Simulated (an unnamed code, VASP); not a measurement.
# Li2ScS2: VASP beside the unnamed code

```
Li Sc S
1.0
     1.84016    1.06242    6.96599
    -1.84016    1.06242    6.96599
     0.00000   -2.12483    6.96599
Li Sc S
2 1 2
Direct
  0.36911 0.36911 0.36911
  0.63089 0.63089 0.63089
  0.50000 0.50000 0.50000
  0.24502 0.24502 0.24502
  0.75498 0.75498 0.75498
```

Alike in both runs: functional PBE; k mesh 12 × 12 × 12; occupations gaussian, width 0.1 eV; no spin polarisation.

The unnamed code relaxed the structure, and its values are those at the end. VASP's run is a single point on that final structure, the one shown.

```csv
,VASP,unnamed code
version,VASP 6.6.1,unnamed code
potentials or method,"VASP PAW PBE potentials, release 64 (Li_sv, Sc_sv, S)","scalar-relativistic, plane waves, PAW"
plane-wave cutoff (eV),520,420
valence electrons in the cell,29,29
```

The unnamed code gave:

```
gap on the k mesh at the Fermi level (eV) : none
rms of the force components (eV/Å)        : 0.004
```

Problem. Which values does VASP return?

Solution. gap on the k mesh at the Fermi level (eV): none; rms of the force components (eV/Å): 0.005.

A gap of «none» marks a metal or a gap that the smearing closes. The functional is the same, so the differences come from potentials, cutoffs and numerics.

Noted on VASP's run: the cutoff is under 1.25 times that of the potentials, so the pressure is a little rough.

Run times:

|  | VASP | unnamed code |
| --- | --- | --- |
| wall time | not given | 43 s |
| run on | 1 core | 1 thread |
| processor | Intel Xeon Platinum 8488C (Sapphire Rapids) | Intel Xeon Platinum 8375C (Ice Lake) |
| launch command | `mpirun -np 1 vasp_std > vasp.out` | `dft run input.yaml --threads 1 --pin off --max-ram 2560MiB --backend cpu --events-out ev --progress --plain --runs-dir out` |

Each time is that of a single run on a shared host, so it is rough. The unnamed code's time covers its whole relaxation, of 4 steps. The unnamed code was a development build.
